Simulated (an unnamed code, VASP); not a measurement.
RbCl: VASP beside the unnamed code

The input INCAR:

```
SYSTEM = RbCl
  ALGO = Normal
  EDIFF = 1E-6
  ENCUT = 500
  GGA = PS
  GGA_COMPAT = .False.
  ISIF = 2
  ISMEAR = 0
  LASPH = .True.
  LCHARG = .False.
  LREAL = .False.
  LWAVE = .False.
  NBANDS = 15
  NELM = 120
  PREC = Accurate
  SIGMA = 0.05
```

The input KPOINTS:

```
k-points
0
Gamma
  10 10 10
  0 0 0
```

The input POSCAR:

```
RbCl
1.0
    0.0000000000      3.2715450502      3.2715450502
    3.2715450502      0.0000000000      3.2715450502
    3.2715450502      3.2715450502      0.0000000000
Rb Cl
1 1
Direct
    0.5000000000      0.5000000000      0.5000000000
    0.0000000000      0.0000000000      0.0000000000
```

Input for the unnamed code:

```yaml
crystal:
  lattice:
    - [0.0, 3.2715450502, 3.2715450502]
    - [3.2715450502, 0.0, 3.2715450502]
    - [3.2715450502, 3.2715450502, 0.0]
  atoms:
    - { symbol: Rb, position: [0.5, 0.5, 0.5] }
    - { symbol: Cl, position: [0.0, 0.0, 0.0] }
basis:
  ecutwfc: 420
  ecutrho_ratio: 4
kpoints:
  mp_grid: { grid: [10, 10, 10] }
hamiltonian:
  xc: pbesol
scf:
  occupations: { method: gaussian, width: 0.05 }
output:
  forces: true
  stress: true
  eigenvalues: true
```

Alike in both runs: task single point; functional PBEsol; k mesh 10 × 10 × 10; occupations gaussian, width 0.05 eV; no spin polarisation.

|  | VASP | unnamed code |
| --- | --- | --- |
| version | VASP 6.6.1 | unnamed code |
| potentials or method | VASP PAW PBE potentials, release 64 (Rb_sv, Cl) | scalar-relativistic, plane waves, PAW |
| plane-wave cutoff (eV) | 500 | 420 |
| valence electrons in the cell | 16 | 16 |

The unnamed code gave:

* gap on the k mesh at the Fermi level (eV): 4.90
* least direct gap on the mesh (eV): 4.90
* pressure (GPa): 0.0

**Question.** Estimate VASP's values.

**Answer.** gap on the k mesh at the Fermi level (eV): 4.89; least direct gap on the mesh (eV): 4.89; pressure (GPa): 0.0.

VASP's potentials were made for PBE, not for PBEsol. With one functional, cell and mesh, what is left measures potentials, basis and numerics.

Time and hardware:

- unnamed code: 0.31 s of wall time on 8 threads of an Intel Xeon 6975P-C (Granite Rapids), started by `dft run input.yaml --threads 8 --pin off --max-ram 15360MiB --backend cpu --events-out ev --progress --plain --runs-dir out`.

Each time is that of a single run on a shared host, so it is rough. A run may also have computed things that aren't shown. The unnamed code was a development build.
